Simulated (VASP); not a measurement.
# MnO2 (P4_2/mnm) in VASP: further runs, part 3 of 3

VASP 6.6.1. The steps go on from the part before.

## (4) Single point, r2SCAN, collinear spin, ferromagnetic start

This run uses another cell than the first one, of 9.81 Å³/atom.

Input file POSCAR:

```
MnO2
1.0
    4.4867230866      0.0000000000      0.0000000000
    0.0000000000      4.4867230866      0.0000000000
    0.0000000000      0.0000000000      2.9233094305
Mn O
2 4
Direct
    0.5000000000      0.5000000000      0.5000000000
    0.0000000000      0.0000000000      0.0000000000
    0.8049161500      0.1950838500      0.5000000000
    0.6950838500      0.6950838500      0.0000000000
    0.1950838500      0.8049161500      0.5000000000
    0.3049161500      0.3049161500      0.0000000000
```

Input file INCAR.step1:

```
PREC     = Accurate       # precision mode
ENCUT    = 520            # plane-wave cutoff, eV
ISMEAR   = -1             # smearing method
SIGMA    = 0.05           # smearing width, eV
LREAL    = False          # projectors in reciprocal space
LASPH    = True           # aspherical terms in the spheres
NELM     = 150            # most SCF steps
ISPIN    = 2              # spin polarisation
MAGMOM   = 4 4 0 0 0 0    # initial moments
LMAXMIX  = 4              # l up to which the mixer works
NBANDS   = 38             # bands
GGA      = PE             # functional
ALGO     = Normal         # electronic algorithm
EDIFF    = 1E-4           # SCF threshold, eV
LWAVE    = True           # write WAVECAR
LCHARG   = False          # write CHGCAR
```

Input file INCAR.step2:

```
PREC     = Accurate       # precision mode
ENCUT    = 520            # plane-wave cutoff, eV
EDIFF    = 1E-6           # SCF threshold, eV
ISMEAR   = -1             # smearing method
SIGMA    = 0.05           # smearing width, eV
LREAL    = False          # projectors in reciprocal space
LASPH    = True           # aspherical terms in the spheres
NELM     = 150            # most SCF steps
ALGO     = Normal         # electronic algorithm
ISIF     = 2              # what is computed and relaxed
LWAVE    = False          # write WAVECAR
LCHARG   = False          # write CHGCAR
ISPIN    = 2              # spin polarisation
MAGMOM   = 4 4 0 0 0 0    # initial moments
LORBIT   = 11             # projections on sites
LMAXMIX  = 4              # l up to which the mixer works
METAGGA  = R2SCAN         # meta-GGA
LMIXTAU  = True         
NBANDS   = 38             # bands
ISTART   = 1
```

Input file KPOINTS:

```
Automatic mesh
0
Gamma
  6 6 9
```

Potentials or basis: VASP PAW PBE potentials, release 64 (Mn_pv, O).

On the command line:

```console
$ cat potpaw_PBE.64/Mn_pv/POTCAR potpaw_PBE.64/O/POTCAR > POTCAR
$ cp INCAR.step1 INCAR
$ mpirun -np 1 vasp_std > vasp.out
$ cp INCAR.step2 INCAR
$ mpirun -np 1 vasp_std > vasp.out
```

OUTCAR:

```text
PREC = Accurate
   ENCUT = 520
   EDIFF = 1E-6
   ISMEAR = -1
   LREAL = False
   LASPH = True
   NELM = 150
   ISIF = 2
   ISPIN = 2
   LORBIT = 11
   METAGGA = R2SCAN
   ISTART = 1

 ion  position               nearest neighbor table
   1  0.500  0.500  0.500-   4 1.92   6 1.92   4 1.92   6 1.92   5 1.93   3 1.93
   2  0.000  0.000  0.000-   3 1.92   5 1.92   3 1.92   5 1.92   4 1.93   6 1.93
   3  0.805  0.195  0.500-   2 1.92   2 1.92   1 1.93
   4  0.695  0.695  0.000-   1 1.92   1 1.92   2 1.93
   5  0.195  0.805  0.500-   2 1.92   2 1.92   1 1.93
   6  0.305  0.305  0.000-   1 1.92   1 1.92   2 1.93

  LATTYP: Found a simple tetragonal cell.
 ALAT       =     4.4867230866
[... 2165 lines left out ...]
      2.24336      2.24336      1.46165         0.000000     -0.000000     -0.000000
      0.00000      0.00000      0.00000         0.000000     -0.000000     -0.000000
      3.61144      0.87529      1.46165         0.182453     -0.182453     -0.000000
      3.11865      3.11865      0.00000        -0.182453     -0.182453     -0.000000
      0.87529      3.61144      1.46165        -0.182453      0.182453      0.000000
      1.36807      1.36807      0.00000         0.182453      0.182453      0.000000
 -----------------------------------------------------------------------------------
    total drift:                                0.000000      0.000000      0.000000

  FREE ENERGIE OF THE ION-ELECTRON SYSTEM (eV)
  ---------------------------------------------------
  free  energy   TOTEN  =       -65.2671137729 eV

  energy  without entropy=      -65.2660413618  energy(sigma->0) =      -65.26657757

 total charge

# of ion       s       p       d       tot
------------------------------------------
    1        0.356   6.415   4.769  11.541
    2        0.356   6.415   4.769  11.541
    3        1.571   3.464   0.000   5.035
    4        1.571   3.464   0.000   5.035
    5        1.571   3.464   0.000   5.035
    6        1.571   3.464   0.000   5.035
--------------------------------------------------
tot          6.999  26.685   9.538  43.221

 magnetization (x)

# of ion       s       p       d       tot
------------------------------------------
    1        0.016   0.026   2.828   2.870
    2        0.016   0.026   2.828   2.870
    3        0.001   0.027   0.000   0.028
    4        0.001   0.027   0.000   0.028
    5        0.001   0.027   0.000   0.028
    6        0.001   0.027   0.000   0.028
--------------------------------------------------
tot          0.035   0.160   5.657   5.851
```

OUTCAR.step1:

```text
PREC = Accurate
   ENCUT = 520
   ISMEAR = -1
   LREAL = False
   LASPH = True
   NELM = 150
[... 2182 lines left out ...]
      3.11865      3.11865      0.00000        -0.146701     -0.146701      0.000000
      0.87529      3.61144      1.46165        -0.146701      0.146701      0.000000
      1.36807      1.36807      0.00000         0.146701      0.146701      0.000000
 -----------------------------------------------------------------------------------
    total drift:                                0.000000      0.000000      0.000000

  FREE ENERGIE OF THE ION-ELECTRON SYSTEM (eV)
  ---------------------------------------------------
  free  energy   TOTEN  =       -47.6868940010 eV

  energy  without entropy=      -47.6801812385  energy(sigma->0) =      -47.68353762
```

OSZICAR.step1:

```text
N       E                     dE             d eps       ncg     rms          rms(c)
DAV:   1     0.617259069146E+03    0.61726E+03   -0.27567E+04  7752   0.158E+03
DAV:   2    -0.541488369329E+01   -0.62267E+03   -0.56956E+03  7834   0.469E+02
DAV:   3    -0.632994651118E+02   -0.57885E+02   -0.56849E+02  8470   0.153E+02
DAV:   4    -0.643194267056E+02   -0.10200E+01   -0.10179E+01  8548   0.218E+01
DAV:   5    -0.643292127505E+02   -0.97860E-02   -0.97854E-02  8276   0.223E+00    0.420E+01
DAV:   6    -0.617422043523E+02    0.25870E+01   -0.96937E+01  9182   0.928E+01    0.606E+01
DAV:   7    -0.503762912520E+02    0.11366E+02   -0.67549E+01  8234   0.987E+01    0.211E+01
DAV:   8    -0.484853170997E+02    0.18910E+01   -0.60130E+00  8056   0.198E+01    0.991E+00
DAV:   9    -0.476838823466E+02    0.80143E+00   -0.12936E+00  9746   0.135E+01    0.373E+00
DAV:  10    -0.476958137710E+02   -0.11931E-01   -0.30844E-01  8290   0.340E+00    0.203E+00
DAV:  11    -0.476868073493E+02    0.90064E-02   -0.41738E-02  8584   0.179E+00    0.836E-01
DAV:  12    -0.476883192651E+02   -0.15119E-02   -0.40397E-03  8350   0.439E-01    0.466E-01
DAV:  13    -0.476871604248E+02    0.11588E-02   -0.11612E-03  8306   0.394E-01    0.241E-01
DAV:  14    -0.476868737259E+02    0.28670E-03   -0.13357E-03  8476   0.399E-01    0.410E-02
DAV:  15    -0.476868940010E+02   -0.20275E-04   -0.92676E-05  4498   0.603E-02
   1 F= -.47686894E+02 E0= -.47683538E+02  d E =-.671276E-02  mag=     5.9982
```

It took 14 min on 1 thread of AMD EPYC 7R43 (Zen 3), shared host; peak memory 0.28 GiB.

What came out:

```yaml
Free_energy: -65.2671 eV
Pressure: -13.3 GPa
Largest_force: 0.258 eV/Å
Band_gap_on_the_k_mesh: zero (filled and empty bands overlap)
Net_moment: 6.01 μB per cell
Site_moments: Mn +2.87; O +0.03 μB
Valence_electrons_inside_the_program's_atomic_spheres: Mn 11.54; O 5.04
```

Forces on the atoms (eV/Å):
```
Mn   0.000  0.000  0.000
Mn   0.000  0.000  0.000
O    0.182 -0.182  0.000
O   -0.182 -0.182  0.000
O   -0.182  0.182  0.000
O    0.182  0.182  0.000
```

Stress tensor (GPa, compression positive):
```
-12.35   0.00   0.00
  0.00 -12.35   0.00
  0.00   0.00 -15.20
```

Levels at points of the mesh, in eV from the Fermi level:
Spin up:
```tsv
k point	band 25	band 26	band 27	band 28	band 29	band 30	band 31	band 32
(0.00, 0.00, 0.00)	-0.91	-0.91	-0.67	-0.45	-0.20	2.85	2.85	3.45
(0.50, 0.00, 0.00)	-1.50	-1.50	-0.93	-0.93	2.29	2.29	2.66	2.66
(0.50, 0.50, 0.00)	-1.77	-1.77	-0.26	-0.26	1.42	1.42	2.82	2.82
```
Spin down:
```tsv
k point	band 19	band 20	band 21	band 22	band 23	band 24	band 25	band 26
(0.00, 0.00, 0.00)	-1.44	-0.67	-0.67	0.01	1.06	1.31	1.50	1.50
(0.50, 0.00, 0.00)	-2.53	-2.53	-0.84	-0.84	1.69	1.69	2.05	2.05
(0.50, 0.50, 0.00)	-2.28	-2.28	-1.65	-1.65	1.04	1.04	1.50	1.50
```

Caveat: the cell stands under tension; the PAW data sets were made with another functional, which shifts forces and pressure a little; semilocal functionals often make such compounds metallic where correlation or magnetic order opens a gap, which also shifts bond lengths; the run started ferromagnetic, and an antiferromagnetic order may lie lower in energy. With open d or f shells a metallic result of r2SCAN can be an artefact of self-interaction; +U or a hybrid may open a gap.

## (5) Summary

| cell | k mesh | gap on the mesh (eV) | pressure (GPa) | moment (μB) | largest force (eV/Å) |
| --- | --- | --- | --- | --- | --- |
| a = 4.400, b = 4.400, c = 2.867 Å, 6 atoms | 5 × 5 × 7 | 0.13 | 0.3 | 6.00 | 0.02 |
| a = 4.458, b = 4.458, c = 2.905 Å, 6 atoms | 6 × 6 × 9 | none | -9.3 | 6.01 | 0.18 |
| a = 4.487, b = 4.487, c = 2.923 Å, 6 atoms | 6 × 6 × 9 | none | -13.3 | 6.01 | 0.26 |

Alike in all rows: task single point; level r2SCAN; potentials or basis VASP PAW PBE potentials, release 64 (Mn_pv, O); spin collinear, ferromagnetic start; cutoff (eV) 520; smearing fermi-dirac 0.05 eV.

Caveats: the PAW data sets were made with another functional, which shifts forces and pressure a little; the run started ferromagnetic, and an antiferromagnetic order may lie lower in energy; the cell stands under tension (at least some runs); semilocal functionals often make such compounds metallic where correlation or magnetic order opens a gap, which also shifts bond lengths (at least some runs).

Absolute energies hang on the potentials; compare differences alone.
